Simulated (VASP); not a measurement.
Input of a VASP 6.6.1 run:

The input INCAR:

```
SYSTEM = SiGe3
ALGO = Normal ; EDIFF = 1E-7
ENCUT = 520 ; GGA = PE
ISIF = 2 ; ISMEAR = 0
LASPH = .TRUE. ; LCHARG = .FALSE.
LREAL = .FALSE. ; LWAVE = .FALSE.
NBANDS = 31 ; NELM = 100
PREC = Accurate ; SIGMA = 0.1
```

File KPOINTS:

```
k-points
0
G
  18 18 6
  0 0 0
```

Contents of POSCAR:

```
SiGe3
1.0
    2.9554374053      0.0000000000      0.0000000000
   -1.4777187026      2.5594838723      0.0000000000
    0.0000000000      0.0000000000      9.6433819301
Si Ge
1 3
Direct
    0.3333333333      0.6666666667      0.0000000000
    0.6666666667      0.3333333333      0.2365704239
    0.6666666667      0.3333333333      0.7634295761
    0.3333333333      0.6666666667      0.5000000000
```

Potentials or basis: VASP PAW PBE potentials, release 64 (Si, Ge_d).

Launch:

```console
$ cat potpaw_PBE.64/Si/POTCAR potpaw_PBE.64/Ge_d/POTCAR > POTCAR
$ mpirun -np 1 vasp_std > vasp.out
```

(1) Estimate the pressure.

(2) Predict the band gap on the k mesh.

## Answers

(1) 0.0 GPa.

(2) zero (bands 23 and 24 overlap by 9.14 eV).

Cost: the PBE single point behind this (4 atoms in its input) needed 1.9 min of wall time on one MPI rank of Intel Xeon 6975P-C (Granite Rapids). The host was shared with other jobs.
